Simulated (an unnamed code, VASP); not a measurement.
**Ag in VASP and in the unnamed code**

```
Ag
1.0
     2.93000    0.00000    0.00000
    -1.46500    2.53745    0.00000
     0.00000    0.00000    4.79000
Ag
2
Direct
  0.33333 0.66667 0.25000
  0.66667 0.33333 0.75000
```

Alike in both runs: task single point; functional PBE; k mesh 18 × 18 × 10; occupations gaussian, width 0.15 eV; no spin polarisation.

|  | VASP | unnamed code |
| --- | --- | --- |
| version | VASP 6.6.1 | unnamed code |
| potentials or method | VASP PAW PBE potentials, release 64 (Ag) | scalar-relativistic, plane waves, PAW |
| plane-wave cutoff (eV) | 520 | 420 |
| valence electrons in the cell | 22 | 38 |

|  | VASP | unnamed code | unnamed code less VASP |
| --- | --- | --- | --- |
| gap on the k mesh at the Fermi level (eV) | none | none | - |
| pressure (GPa) | 0.4 | 0.4 | +0.04 |
| traceless stress, the component that is largest in VASP (GPa) | 0.09 | 0.10 | +0.004 |

A gap of «none» marks a metal or a gap that the smearing closes. The functional is the same, so the differences come from potentials, cutoffs and numerics. VASP's potentials hold 22 valence electrons a cell and the unnamed code's 38, so a difference there can come from the potentials and not from the codes.

Run times:

|  | VASP | unnamed code |
| --- | --- | --- |
| wall time | not given | 10 s |
| run on | 1 core | 1 thread |
| processor | Intel Xeon Platinum 8259CL (Skylake/Cascade Lake) | Intel Xeon Platinum 8259CL (Skylake/Cascade Lake) |
| launch command | `mpirun -np 1 vasp_std > vasp.out` | `dft run input.yaml --threads 1 --pin off --max-ram 2560MiB --backend cpu --events-out ev --progress --plain --runs-dir out` |

Each time is that of a single run on a shared host, so it is rough. A run may also have computed things that aren't shown. The unnamed code was a development build.
